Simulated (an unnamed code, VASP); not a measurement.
## Two plane-wave programs on K

```xyz
4
Lattice="4.7931 0.0000 0.0000 0.0000 8.0337 0.0000 0.0000 0.0000 7.5380" Properties=species:S:1:pos:R:3 pbc="T T T"
K     2.3965    5.4449    1.8845
K     2.3965    2.5888    5.6535
K     0.0000    1.4280    1.8845
K     0.0000    6.6056    5.6535
```

Change from the starting cell: strain along c alone, the other axes held, atoms relaxed: -1.5 %.

Alike in both runs: functional PBE; k mesh 10 × 6 × 6; occupations gaussian, width 0.1 eV; no spin polarisation.

The unnamed code relaxed the structure, and its values are those at the end. VASP's run is a single point on that final structure, the one shown.

|  | VASP | unnamed code |
| --- | --- | --- |
| version | VASP 6.6.1 | unnamed code |
| potentials or method | VASP PAW PBE potentials, release 64 (K_sv) | scalar-relativistic, plane waves, PAW |
| plane-wave cutoff (eV) | 520 | 420 |
| valence electrons in the cell | 36 | 36 |

```csv
,VASP,unnamed code,unnamed code less VASP
gap on the k mesh at the Fermi level (eV),none,none,-
pressure (GPa),0.1,0.1,+0.01
```

A gap of «none» marks a metal or a gap that the smearing closes. The unnamed code's warnings: stress scf threshold loose.
